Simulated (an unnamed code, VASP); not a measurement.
Au in VASP and in the unnamed code

```
CELL_PARAMETERS angstrom
5.28589 0.00000 0.12248
0.00000 5.41828 0.00000
-1.70811 0.00000 2.27090
ATOMIC_POSITIONS crystal
Au 0.00000 0.50000 0.00000
Au 0.50000 0.75000 0.00000
Au 0.00000 0.00000 0.00000
Au 0.50000 0.25000 0.00000
```

Change from the starting cell: band edges of the strained film's bulk.

Alike in both runs: task single point; functional LDA; k mesh 7 × 7 × 15; occupations gaussian, width 0.1 eV; no spin polarisation.

```csv
,VASP,unnamed code
version,VASP 6.6.1,unnamed code
potentials or method,"VASP PAW LDA potentials, release 64 (Au)","scalar-relativistic, plane waves, PAW"
plane-wave cutoff (eV),500,420
valence electrons in the cell,44,76
```

The unnamed code gave:

| Property | Result |
| --- | --- |
| gap on the k mesh at the Fermi level (eV) | none |
| pressure (GPa) | 1.8 |
| traceless stress, the component that is largest in VASP (GPa) | 6.06 |

**Question.** Estimate VASP's values.

**Answer.** gap on the k mesh at the Fermi level (eV): none; pressure (GPa): 2.3; traceless stress, the component that is largest in VASP (GPa): 6.20.

LDA's correlation is that of Perdew and Zunger in VASP and of Perdew and Wang (1992) in the unnamed code. A gap of «none» marks a metal or a gap that the smearing closes. VASP's potentials hold 44 valence electrons a cell and the unnamed code's 76, so a difference there can come from the potentials and not from the codes.

Spin-orbit coupling is off throughout.

Cost of the runs:

- unnamed code: 5.6 s of wall time on 8 threads of an Intel Xeon Platinum 8259CL (Skylake/Cascade Lake), started by `dft run input.yaml --threads 8 --pin off --max-ram 20480MiB --backend cpu --events-out ev --progress --plain --runs-dir out`.

Each run was timed once on a shared host, so it is rough. A run may also have computed things that aren't shown. The unnamed code was a development build. These times show the scale of the cost.
